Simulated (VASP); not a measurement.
# Zn15AgS16 (a cell with a defect) in VASP: notebook

Runs on Zn15AgS16 (a cell with a defect). Level: PBE. Tasks: single point, relaxation of the atoms.

Program: VASP 6.6.1. These are calculated values, not measurements. Logs are shortened: lines on timing, memory, paths and dates and some standing lists are left out, and cuts for length are marked.

## Step 1: The cell of the first run

The cell holds a defect, 32 atoms: a = 7.645 Å, b = 7.645 Å, c = 12.520 Å, α = 90.00°, β = 90.00°, γ = 120.00°.

## Step 2: Single point, PBE

Contents of INCAR:

```
PREC = Accurate ; ENCUT = 520
EDIFF = 1E-6 ; ISMEAR = -1
SIGMA = 0.01 ; LREAL = Auto
LASPH = True ; NELM = 60
ALGO = Normal ; ISIF = 2
LWAVE = False ; LCHARG = False
GGA = PE ; NBANDS = 166
NELECT = 288.0 ; LUSENCCL = False
```

Contents of KPOINTS:

```
Automatic mesh
0
Gamma
  3 3 2
```

Contents of POSCAR:

```
Zn15AgS16
1.0
    7.6453999999      0.0000000000      0.0000000000
   -3.8227000000      6.6211106220      0.0000000000
    0.0000000000      0.0000000000     12.5200000000
Zn Ag S
15 1 16
Direct
   -0.0012353147     -0.0024706294      0.0008954965
   -0.0012353147      0.5012353147      0.0008954965
    0.5000000000      0.0000000000      0.0022395718
    0.5024706294      0.5012353147      0.0008954965
   -0.0008321767     -0.0016643535      0.5011003039
   -0.0008321767      0.5008321767      0.5011003039
    0.5000000000      0.0000000000      0.4960643164
    0.5016643535      0.5008321767      0.5011003039
    0.1607634137      0.8303817069      0.2455155723
    0.6696182931      0.3392365863      0.2455155723
    0.6696182931      0.8303817069      0.2455155723
    0.3336843538      0.1663156462      0.7502493064
    0.3336843538      0.6673687076      0.7502493064
    0.8326312924      0.1663156462      0.7502493064
    0.8333333333      0.6666666667      0.7512745007
    0.1666666667      0.3333333333      0.2597558196
   -0.0049262385     -0.0098524771      0.1829599729
   -0.0049262385      0.5049262385      0.1829599729
    0.5000000000      0.0000000000      0.1883280768
    0.5098524771      0.5049262385      0.1829599729
   -0.0010253309     -0.0020506617      0.6890261933
   -0.0010253309      0.5010253309      0.6890261933
    0.5000000000      0.0000000000      0.6848240417
    0.5020506617      0.5010253309      0.6890261933
    0.1666666667      0.3333333333      0.4550185230
    0.1652405161      0.8326202581      0.4359869019
    0.6673797419      0.3347594839      0.4359869019
    0.6673797419      0.8326202581      0.4359869019
    0.3335565757      0.1664434243      0.9368237356
    0.3335565757      0.6671131514      0.9368237356
    0.8328868486      0.1664434243      0.9368237356
    0.8333333333      0.6666666667      0.9348227016
```

Potentials or basis: VASP PAW PBE potentials, release 64 (Zn, Ag, S).

Launch:

```
$ cat potpaw_PBE.64/Zn/POTCAR potpaw_PBE.64/Ag/POTCAR potpaw_PBE.64/S/POTCAR > POTCAR
$ mpirun -np 1 vasp_std > vasp.out
```

OUTCAR:

```text
PREC = Accurate
   ENCUT = 520
   EDIFF = 1E-6
   ISMEAR = -1
   LREAL = Auto
   LASPH = True
   NELM = 60
   ISIF = 2
   GGA = PE
   NELECT = 288.0

 ion  position               nearest neighbor table
   1  0.999  0.998  0.001-  17 2.28  32 2.34  29 2.36  31 2.36
   2  0.999  0.501  0.001-  18 2.28  32 2.34  30 2.36  31 2.36
   3  0.500  0.000  0.002-  19 2.33  31 2.35  30 2.35  29 2.35
   4  0.502  0.501  0.001-  20 2.28  32 2.34  29 2.36  30 2.36
   5  0.999  0.998  0.501-  25 2.29  26 2.34  28 2.34  21 2.35
   6  0.999  0.501  0.501-  25 2.29  27 2.34  26 2.34  22 2.35
[... 24 lines left out ...]
  31  0.833  0.166  0.937-  14 2.34   3 2.35   2 2.36   1 2.36
  32  0.833  0.667  0.935-  15 2.30   4 2.34   1 2.34   2 2.34

  LATTYP: Found a hexagonal cell.
 ALAT       =     7.6453999999
 C/A-ratio  =     1.6375859994

  Lattice vectors:

 A1 = (   7.6453999999,   0.0000000000,   0.0000000000)
 A2 = (  -3.8227000000,   6.6211106220,   0.0000000000)
 A3 = (   0.0000000000,   0.0000000000,  12.5200000000)

Analysis of symmetry for initial positions (statically):
=====================================================================
 Subroutine PRICEL returns:
 Original cell was already a primitive cell.

 Routine SETGRP: Setting up the symmetry group for a
 hexagonal supercell.

 Subroutine GETGRP returns: Found  6 space group operations
 (whereof  2 operations were pure point group operations)
 out of a pool of 24 trial point group operations.

The static configuration has the point symmetry C_1h.
 The point group associated with its full space group is C_3v.

Analysis of symmetry for dynamics (positions and initial velocities):
=====================================================================
 Subroutine PRICEL returns:
 Original cell was already a primitive cell.

 Routine SETGRP: Setting up the symmetry group for a
 hexagonal supercell.

 Subroutine GETGRP returns: Found  6 space group operations
 (whereof  2 operations were pure point group operations)
 out of a pool of 24 trial point group operations.

The dynamic configuration has the point symmetry C_1h.
 The point group associated with its full space group is C_3v.

 Subroutine INISYM returns: Found  6 space group operations
 (whereof  2 operations are pure point group operations),
 and found     1 'primitive' translations

----------------------------------------------------------------------------------------

                                     Primitive cell

  volume of cell :     633.7754

  direct lattice vectors                    reciprocal lattice vectors
     7.645400000  0.000000000  0.000000000     0.130797604  0.075516032 -0.000000000
    -3.822700000  6.621110622  0.000000000     0.000000000  0.151032064  0.000000000
     0.000000000  0.000000000 12.520000000     0.000000000 -0.000000000  0.079872204

  length of vectors
     7.645400000  7.645400000 12.520000000     0.151032064  0.151032064  0.079872204

  position of ions in fractional coordinates (direct lattice)
     0.998764685  0.997529371  0.000895497
     0.998764685  0.501235315  0.000895497
     0.500000000  0.000000000  0.002239572
     0.502470629  0.501235315  0.000895497
     0.999167823  0.998335647  0.501100304
     0.999167823  0.500832177  0.501100304
[... 24 lines left out ...]
     0.832886849  0.166443424  0.936823736
     0.833333333  0.666666667  0.934822702

  ion indices of the primitive-cell ions
   primitive index   ion index
                 1           1
                 2           2
                 3           3
                 4           4
                 5           5
                 6           6
[... 24 lines left out ...]
                31          31
                32          32

----------------------------------------------------------------------------------------

 KPOINTS: Automatic mesh

Automatic generation of k-mesh.
 Grid dimensions read from file:
 generate k-points for:    3    3    2

 Generating k-lattice:

  Cartesian coordinates                     Fractional coordinates (reciprocal lattice)
     0.043599201  0.025172011 -0.000000000     0.333333333  0.000000000  0.000000000
     0.000000000  0.050344021  0.000000000     0.000000000  0.333333333  0.000000000
     0.000000000 -0.000000000  0.039936102     0.000000000  0.000000000  0.500000000

  Length of vectors
     0.050344021  0.050344021  0.039936102

  Shift w.r.t. Gamma in fractional coordinates (k-lattice)
     0.000000000  0.000000000  0.000000000

 Subroutine IBZKPT returns following result:
 ===========================================

 Found      6 irreducible k-points:

 Following reciprocal coordinates:
            Coordinates               Weight
  0.000000  0.000000  0.000000      1.000000
  0.333333  0.000000  0.000000      6.000000
  0.333333  0.333333  0.000000      2.000000
  0.000000  0.000000  0.500000      1.000000
  0.333333  0.000000  0.500000      6.000000
[... 44 lines left out ...]
   GGA     = PE    functional components
   LHFCALC =     F    Hartree Fock is set to
   AEXX    =    0.0000 exact exchange contribution
   IVDW    =     0    specifies the selected vdW correction
   LEPSILON=     F    determine dielectric tensor
   LRPA    =     F    only Hartree local field effects (RPA)
 non-spin polarized calculation
  energy-cutoff  :      520.00
  volume of cell :      633.78
 maximum number of plane-waves:     17117
 NGX is ok and might be reduce to    60

 number of electron     288.0000062 magnetization

 Free energy of the ion-electron system (eV)
  ---------------------------------------------------
  ext. energy  EPLUGINS =         0.00000000
  ---------------------------------------------------
  free energy    TOTEN  =      -106.09978665 eV

  energy without entropy =     -106.09978665  energy(sigma->0) =     -106.09978665

 E-fermi :   3.2607     XC(G=0):  -9.6804

 val. band max:        3.0049860989   @ k =   0.0000   0.0000   0.0000
 cond. band min:       4.3730599640   @ k =   0.0000   0.0000   0.0000
 fundamental gap:      1.3680738651
 Fermi energy:         3.2607479985

 k-point     1 :       0.0000    0.0000    0.0000
  band No.  band energies     occupation
      1     -10.9578      2.00000
      2     -10.5234      2.00000
      3     -10.4273      2.00000
      4     -10.0835      2.00000
      5     -10.0731      2.00000
      6     -10.0731      2.00000
[... 148 lines left out ...]
    155       6.1800      0.00000
    156       6.1800      0.00000

 k-point     2 :       0.3333    0.0000    0.0000
  band No.  band energies     occupation
      1     -10.7802      2.00000
      2     -10.3781      2.00000
      3     -10.3603      2.00000
      4     -10.2866      2.00000
      5     -10.0952      2.00000
      6     -10.0865      2.00000
[... 148 lines left out ...]
    155       6.7957      0.00000
    156       6.9645      0.00000

 k-point     3 :       0.3333    0.3333    0.0000
  band No.  band energies     occupation
      1     -10.4931      2.00000
      2     -10.4848      2.00000
      3     -10.4518      2.00000
      4     -10.1572      2.00000
      5     -10.1470      2.00000
      6     -10.1265      2.00000
[... 148 lines left out ...]
    155       7.2149      0.00000
    156       7.2235      0.00000

 k-point     4 :       0.0000    0.0000    0.5000
  band No.  band energies     occupation
      1     -10.9182      2.00000
      2     -10.6914      2.00000
      3     -10.2250      2.00000
      4     -10.0805      2.00000
      5     -10.0678      2.00000
      6     -10.0678      2.00000
[... 148 lines left out ...]
    155       6.1420      0.00000
    156       6.1420      0.00000

 k-point     5 :       0.3333    0.0000    0.5000
  band No.  band energies     occupation
      1     -10.7448      2.00000
      2     -10.5288      2.00000
      3     -10.3371      2.00000
      4     -10.1497      2.00000
      5     -10.1072      2.00000
      6     -10.0829      2.00000
[... 148 lines left out ...]
    155       6.7739      0.00000
    156       6.9554      0.00000

 k-point     6 :       0.3333    0.3333    0.5000
  band No.  band energies     occupation
      1     -10.4572      2.00000
      2     -10.4568      2.00000
      3     -10.4391      2.00000
      4     -10.3054      2.00000
      5     -10.2623      2.00000
      6     -10.1673      2.00000
[... 148 lines left out ...]
    155       7.3338      0.00000
    156       7.3807      0.00000
 [bands above 156 left out]

------------------------ aborting loop because EDIFF is reached ----------------------------------------

  FORCE on cell =-STRESS in cart. coord.  units (eV):
  Direction    XX          YY          ZZ          XY          YZ          ZX
  --------------------------------------------------------------------------------------
  -------------------------------------------------------------------------------------
  Total       17.9001832     17.9001832     18.3719486     -0.0000000     -0.0000000     -0.0000000
  in kB       45.2514680     45.2514680     46.4440859     -0.0000000     -0.0000000     -0.0000000
  external PRESSURE =      45.6490073 kB  Pullay stress =       0.0000000 kB

 VOLUME and BASIS-vectors are now :
 -----------------------------------------------------------------------------
  energy-cutoff  :      520.00
  volume of cell :      633.78
      direct lattice vectors                 reciprocal lattice vectors
     7.645400000  0.000000000  0.000000000     0.130797604  0.075516032 -0.000000000
    -3.822700000  6.621110622  0.000000000     0.000000000  0.151032064  0.000000000
     0.000000000  0.000000000 12.520000000     0.000000000 -0.000000000  0.079872204

 POSITION                                       TOTAL-FORCE (eV/Angst)
 -----------------------------------------------------------------------------------
      3.82270      6.60475      0.01121        -0.000000      0.002313     -0.000278
      5.71988      3.31873      0.01121         0.002003     -0.001157     -0.000278
      3.82270      0.00000      0.02804         0.000000     -0.000000      0.000193
      1.92552      3.31873      0.01121        -0.002003     -0.001157     -0.000278
      3.82270      6.61009      6.27378         0.000000     -0.001365      0.003253
      5.72451      3.31607      6.27378        -0.001182      0.000682      0.003253
[... 24 lines left out ...]
      5.73149      1.10204     11.72903        -0.001227     -0.000708      0.004756
      3.82270      4.41407     11.70398         0.000000     -0.000000     -0.005921
 -----------------------------------------------------------------------------------
    total drift:                                0.000007     -0.000003      0.002867

  FREE ENERGIE OF THE ION-ELECTRON SYSTEM (eV)
  ---------------------------------------------------
  free  energy   TOTEN  =      -106.0997866483 eV

  energy  without entropy=     -106.0997866483  energy(sigma->0) =     -106.09978665
```

Wall time 2.9 min (1 × NVIDIA H100 80GB with 1 thread of AMD EPYC 7R13 (Zen 3), shared host); peak memory 1.8 GiB.

What came out:

```yaml
Free_energy: -106.0998 eV
Largest_force: 0.024 eV/Å
```

Forces on the atoms (eV/Å):
```
Zn   0.000  0.002  0.000
Zn   0.002 -0.001  0.000
Zn   0.000  0.000  0.000
Zn  -0.002 -0.001  0.000
Zn   0.000 -0.001  0.003
Zn  -0.001  0.001  0.003
Zn   0.000  0.000  0.007
Zn   0.001  0.001  0.003
Zn   0.000  0.000 -0.001
Zn   0.000  0.000 -0.001
Zn   0.000  0.000 -0.001
Zn  -0.001  0.001  0.000
Zn   0.000 -0.001  0.000
Zn   0.001  0.001  0.000
Zn   0.000  0.000  0.006
Ag   0.000  0.000 -0.001
S    0.000  0.023  0.006
S    0.020 -0.012  0.006
S    0.000  0.000  0.015
S   -0.020 -0.012  0.006
S    0.000  0.005 -0.003
S    0.004 -0.002 -0.003
S    0.000  0.000 -0.003
S   -0.004 -0.002 -0.003
S    0.000  0.000 -0.021
S    0.002  0.001 -0.009
S    0.000 -0.002 -0.009
S   -0.002  0.001 -0.009
S    0.001 -0.001  0.005
S    0.000  0.001  0.005
S   -0.001 -0.001  0.005
S    0.000  0.000 -0.006
```

Caveat: the cell carries a net charge on a neutralising background, which shifts energy and pressure; the cell is charged against a uniform background, so pressure and absolute levels hang on convention.

## Step 3: Relaxation of the atoms, PBE

Contents of INCAR:

```
SYSTEM = Zn15AgS16
PREC = Accurate ; ENCUT = 520
EDIFF = 1E-6 ; ISMEAR = -1
SIGMA = 0.01 ; LREAL = Auto
LASPH = .True. ; NELM = 80
ALGO = Normal ; ISIF = 2
LWAVE = .False. ; LCHARG = .False.
GGA = PE ; IBRION = 2
NSW = 60 ; EDIFFG = -0.03
NELECT = 288.0 ; LUSENCCL = .False.
```

Contents of KPOINTS:

```
regular mesh
0
Gamma
  3 3 2
  0 0 0
```

Contents of POSCAR:

```
Zn15AgS16
1.0
    7.6454000000      0.0000000000      0.0000000000
   -3.8227000000      6.6211106220      0.0000000000
    0.0000000000      0.0000000000     12.5200000000
Zn Ag S
15 1 16
Direct
    0.0000000000      0.0000000000      0.0000000000
    0.0000000000      0.5000000000      0.0000000000
    0.5000000000      0.0000000000      0.0000000000
    0.5000000000      0.5000000000      0.0000000000
    0.0000000000      0.0000000000      0.5000000000
    0.0000000000      0.5000000000      0.5000000000
    0.5000000000      0.0000000000      0.5000000000
    0.5000000000      0.5000000000      0.5000000000
    0.1666666666      0.8333333334      0.2500000000
    0.6666666666      0.3333333334      0.2500000000
    0.6666666666      0.8333333334      0.2500000000
    0.3333333334      0.1666666666      0.7500000000
    0.3333333334      0.6666666666      0.7500000000
    0.8333333334      0.1666666666      0.7500000000
    0.8333333334      0.6666666666      0.7500000000
    0.1666666666      0.3333333334      0.2500000000
    0.0000000000      0.0000000000      0.1875000000
    0.0000000000      0.5000000000      0.1875000000
    0.5000000000      0.0000000000      0.1875000000
    0.5000000000      0.5000000000      0.1875000000
    0.0000000000      0.0000000000      0.6875000000
    0.0000000000      0.5000000000      0.6875000000
    0.5000000000      0.0000000000      0.6875000000
    0.5000000000      0.5000000000      0.6875000000
    0.1666666666      0.3333333334      0.4375000000
    0.1666666666      0.8333333334      0.4375000000
    0.6666666666      0.3333333334      0.4375000000
    0.6666666666      0.8333333334      0.4375000000
    0.3333333334      0.1666666666      0.9375000000
    0.3333333334      0.6666666666      0.9375000000
    0.8333333334      0.1666666666      0.9375000000
    0.8333333334      0.6666666666      0.9375000000
```

Potentials or basis: VASP PAW PBE potentials, release 64 (Zn, Ag, S).

Launch:

```
$ cat potpaw_PBE.64/Zn/POTCAR potpaw_PBE.64/Ag/POTCAR potpaw_PBE.64/S/POTCAR > POTCAR
$ mpirun -np 1 vasp_std > vasp.out
```

Wall time 33 min (1 × NVIDIA H100 80GB with 1 thread of AMD EPYC 7R13 (Zen 3), shared host); peak memory 1.9 GiB.

Results (log left out):

- Free energy: -106.0995 eV
- Energy gained by relaxing: 13.0 meV/atom
- Ionic steps: 17
- Largest force after relaxing: 0.023 eV/Å

Forces on the atoms (eV/Å):
```
Zn   0.000  0.011  0.001
Zn   0.009 -0.005  0.001
Zn   0.000  0.000 -0.013
Zn  -0.009 -0.005  0.001
Zn   0.000  0.000  0.001
Zn   0.000  0.000  0.001
Zn   0.000  0.000  0.021
Zn   0.000  0.000  0.001
Zn   0.002  0.001 -0.010
Zn   0.000 -0.002 -0.010
Zn  -0.002  0.001 -0.010
Zn   0.007 -0.004  0.006
Zn   0.000  0.008  0.006
Zn  -0.007 -0.004  0.006
Zn   0.000  0.000  0.023
Ag   0.000  0.000  0.003
S    0.000  0.000 -0.003
S    0.000  0.000 -0.003
S    0.000  0.000 -0.012
S    0.000  0.000 -0.003
S    0.000 -0.006  0.005
S   -0.005  0.003  0.005
S    0.000  0.000  0.007
S    0.005  0.003  0.005
S    0.000  0.000 -0.005
S   -0.007 -0.004 -0.002
S    0.000  0.008 -0.002
S    0.007 -0.004 -0.002
S   -0.008  0.004 -0.004
S    0.000 -0.009 -0.004
S    0.008  0.004 -0.004
S    0.000  0.000 -0.004
```

The path:
```csv
step,energy change (eV),largest force (eV/Å),pressure (GPa)
1,0.0000,1.6263,4.63
2,-0.3551,0.5424,4.56
3,-0.3833,0.1716,4.59
4,-0.3928,0.1221,4.59
5,-0.3975,0.0779,4.57
6,-0.3976,0.0853,4.57
7,-0.4013,0.0991,4.57
8,-0.4027,0.1178,4.57
9,-0.4062,0.1002,4.58
10,-0.4093,0.0673,4.58
11,-0.4120,0.0375,4.57
12,-0.4120,0.0351,4.57
13,-0.4128,0.0309,4.56
14,-0.4131,0.0395,4.57
15,-0.4139,0.0350,4.56
16,-0.4140,0.0506,4.56
17,-0.4144,0.0230,4.56
```

Final structure:
```
Zn Ag S
1.0
     7.64540    0.00000    0.00000
    -3.82270    6.62111    0.00000
     0.00000    0.00000   12.52000
Zn Ag S
15 1 16
Cartesian
  3.8227 6.6024 0.0098
  5.7178 3.3199 0.0098
  3.8227 0.0000 0.0402
  1.9276 3.3199 0.0098
  3.8227 6.6114 6.2730
  5.7257 3.3154 6.2730
  3.8227 0.0000 6.2063
  1.9197 3.3154 6.2730
  -1.9479 5.4965 3.0764
  3.8227 2.2492 3.0764
  1.9479 5.4965 3.0764
  1.9161 1.1008 9.3945
  0.0000 4.4195 9.3945
  5.7293 1.1008 9.3945
  3.8227 4.4141 9.3968
  0.0000 2.2070 3.2479
  3.8227 6.5572 2.2903
  5.6787 3.3425 2.2903
  3.8227 0.0000 2.3695
  1.9667 3.3425 2.2903
  3.8227 6.6101 8.6249
  5.7245 3.3161 8.6249
  3.8227 0.0000 8.5712
  1.9209 3.3161 8.6249
  0.0000 2.2070 5.6911
  -1.9197 5.5128 5.4589
  3.8227 2.2167 5.4589
  1.9197 5.5128 5.4589
  1.9162 1.1007 11.7318
  0.0000 4.4196 11.7318
  5.7292 1.1007 11.7318
  3.8227 4.4141 11.6980
```

Levels at points of the mesh, in eV from the Fermi level:
| k point | band 141 | band 142 | band 143 | band 144 | band 145 | band 146 | band 147 | band 148 |
| --- | --- | --- | --- | --- | --- | --- | --- | --- |
| (0.00, 0.00, 0.00) | -1.26 | -0.66 | -0.24 | -0.24 | 1.12 | 2.10 | 2.22 | 2.22 |
| (0.00, 0.00, 0.50) | -1.24 | -1.22 | -0.26 | -0.26 | 1.86 | 2.04 | 2.17 | 2.46 |

Caveat: the cell carries a net charge on a neutralising background, which shifts energy and pressure; the cell is charged against a uniform background, so pressure and absolute levels hang on convention.
